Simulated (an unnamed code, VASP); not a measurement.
# One calculation of BaMg2N2, two programs

```xyz
5
Lattice="5.3888 0.0000 0.0000 -2.6944 4.6668 0.0000 0.0000 0.0000 6.4059" Properties=species:S:1:pos:R:3 pbc="T T T"
Ba    0.0000    0.0000    0.0000
Mg    0.0000    3.1112    3.2030
Mg    2.6944    1.5556    3.2030
N     0.0000    0.0000    2.6237
N     0.0000    0.0000    3.7822
```

Alike in both runs: task relaxation of cell and atoms; functional PBE; k mesh 12 × 12 × 6; occupations gaussian, width 0.1 eV; no spin polarisation.

```csv
,VASP,unnamed code
version,VASP 6.6.1,unnamed code
potentials or method,"VASP PAW PBE potentials, release 64 (Ba_sv, Mg, N)","scalar-relativistic, plane waves, PAW"
plane-wave cutoff (eV),600,420
valence electrons in the cell,24,40
```

```tsv
	VASP	unnamed code	unnamed code less VASP
gap on the k mesh at the Fermi level, each at its own relaxed structure (eV)	none	none	-
relaxed volume (Å³/atom)	32.40	32.22	-0.181
relaxed length of the cell vector where the two differ most in proportion (Å)	6.446	6.406	-0.0405
```

A gap of «none» marks a metal or a gap that the smearing closes. VASP's potentials hold 24 valence electrons a cell and the unnamed code's 40, so a difference there can come from the potentials and not from the codes.

Spin-orbit coupling is off throughout. Noted on VASP's run: the standard files for N, O and F lose accuracy on very short bonds.

Time and hardware:

|  | VASP | unnamed code |
| --- | --- | --- |
| wall time | not given | 28 s |
| run on | 1 core | 1 thread |
| processor | virtual AMD Turin | Arm Neoverse V2 |
| launch command | `mpirun -np 1 vasp_std > vasp.out` | `dft run input.yaml --threads 1 --pin off --max-ram 2048MiB --backend cpu --events-out ev --progress --plain --runs-dir out` |

Each run was timed once on a host shared with other jobs, which can slow it. The unnamed code's time covers its whole relaxation, of 2 steps. The unnamed code was a development build. These times show the scale of the cost.
